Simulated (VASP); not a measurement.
# Hf2ZrGe3: single point with PBE

Hf2ZrGe3:

```
Zr Hf Ge
1.0
     5.60336   -5.04825    0.00000
     5.60336    5.04825    0.00000
     0.00000    0.00000    3.95100
Zr Hf Ge
2 4 6
Direct
  0.14475 0.85525 0.25000
  0.85525 0.14475 0.75000
  0.52174 0.81108 0.75000
  0.81108 0.52174 0.25000
  0.47826 0.18892 0.25000
  0.18892 0.47826 0.75000
  0.74688 0.91748 0.25000
  0.91748 0.74688 0.75000
  0.58521 0.41479 0.75000
  0.41479 0.58521 0.25000
  0.25312 0.08252 0.75000
  0.08252 0.25312 0.25000
```

```json
{"Program": "VASP 6.6.1", "Task": "single point", "Functional": "PBE", "Potentials or basis": "VASP PAW PBE potentials, release 64 (Zr_sv, Hf_pv, Ge_d)", "Cutoff": "520 eV", "k mesh": "2 × 2 × 4", "Occupations": "gaussian, width 0.2 eV", "Spin": "no spin polarisation"}
```

```json
{"Pressure": "-0.1 GPa", "Largest force": "0.053 eV/Å", "Band gap on the k mesh": "zero (bands 74 and 75 overlap by 0.37 eV)"}
```

Forces on the atoms (eV/Å):
```
Zr   0.000  0.017  0.000
Zr   0.000 -0.017  0.000
Hf   0.014 -0.036  0.000
Hf   0.014  0.036  0.000
Hf  -0.014  0.036  0.000
Hf  -0.014 -0.036  0.000
Ge  -0.039  0.035  0.000
Ge  -0.039 -0.035  0.000
Ge   0.000 -0.021  0.000
Ge   0.000  0.021  0.000
Ge   0.039 -0.035  0.000
Ge   0.039  0.035  0.000
```

Stress tensor (GPa, compression positive):
```
-0.17  0.00  0.00
 0.00  0.25  0.00
 0.00  0.00 -0.25
```

Levels at points of the mesh, in eV from the Fermi level:
| k point | band 72 | band 73 | band 74 | band 75 | band 76 | band 77 |
| --- | --- | --- | --- | --- | --- | --- |
| (0.00, 0.00, 0.00) | -0.50 | -0.42 | -0.37 | -0.16 | 0.12 | 0.44 |
| (0.50, 0.00, 0.00) | -0.29 | -0.27 | -0.16 | 0.44 | 0.51 | 0.68 |
| (0.50, 0.50, 0.00) | -0.19 | -0.17 | -0.10 | -0.08 | 0.62 | 0.87 |
| (0.00, 0.00, 0.50) | -1.08 | -1.05 | -1.05 | 1.03 | 1.03 | 1.13 |
| (0.50, 0.00, 0.50) | -1.52 | -1.48 | -1.48 | 1.63 | 1.63 | 1.76 |
| (0.50, 0.50, 0.50) | -1.62 | -1.11 | -1.11 | 1.22 | 1.22 | 1.55 |

It took 5.8 min on 1 thread of Intel(R) Xeon(R) 6975P-C (Granite Rapids), with other jobs on the host, peak memory 0.36 GiB.

Caveat: the k points lie up to 0.42 Å⁻¹ apart; spin-orbit coupling is left out, which moves the levels of the heavy elements.
